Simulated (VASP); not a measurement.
Set up this calculation in VASP 6.6.1, as the native input.

```
Task                   : single point
Functional             : PBE
Potentials or basis    : VASP PAW PBE potentials, release 64 (Li_sv, Ga_d, As)
Cutoff                 : 520 eV
k mesh                 : 6 × 6 × 4
Occupations            : gaussian, width 0.1 eV
Spin                   : no spin polarisation
Dipole correction      : no
Further INCAR settings : ALGO = Fast; EDIFF = 1e-06; NBANDS = 25
```

The structure of Li3GaAs2 lies in POSCAR:

```
Li3GaAs2
1.0
    5.3363071944     -0.0000000029      0.0000000000
   -2.6681535947      4.6213775942      0.0000000000
    0.0000000000      0.0000000000      4.2276368821
Li Ga As
3 1 2
Direct
    0.0000000000      0.5000000000      0.0000000000
    0.5000000000      0.0000000000      0.0000000000
    0.5000000000      0.5000000000      0.0000000000
    0.0000000000      0.0000000000      0.5000000000
    0.3333333333      0.6666666667      0.4999337903
    0.6666666667      0.3333333333      0.5000662097
```

The cell was built from a structure type or drawn by symmetry, and may not be a known phase.

One way to write it, as run:

INCAR

```
SYSTEM = Li3GaAs2
PREC = Accurate ; ENCUT = 520
EDIFF = 1E-6 ; ISMEAR = 0
SIGMA = 0.1 ; LREAL = .False.
LASPH = .True. ; NELM = 100
ALGO = Fast ; ISIF = 2
LWAVE = .False. ; LCHARG = .True.
GGA = PE ; LELF = .True.
LVHAR = .True. ; NBANDS = 25
```

KPOINTS

```
regular mesh
0
Gamma
  6 6 4
  0 0 0
```

Potentials or basis: VASP PAW PBE potentials, release 64 (Li_sv, Ga_d, As).

Launch:

```console
$ cat potpaw_PBE.64/Li_sv/POTCAR potpaw_PBE.64/Ga_d/POTCAR potpaw_PBE.64/As/POTCAR > POTCAR
$ mpirun -np 1 vasp_std > vasp.out
```

It gave:

```
Band gap on the k mesh : zero (bands 16 and 17 overlap by 1.79 eV)
```

Caveat: the k points lie up to 0.37 Å⁻¹ apart, too coarse for converged energies and pressures of a metal.

Wall time 100 s on 1 thread of Intel(R) Xeon(R) 6975P-C (Granite Rapids) (shared host), peak memory 0.25 GiB.
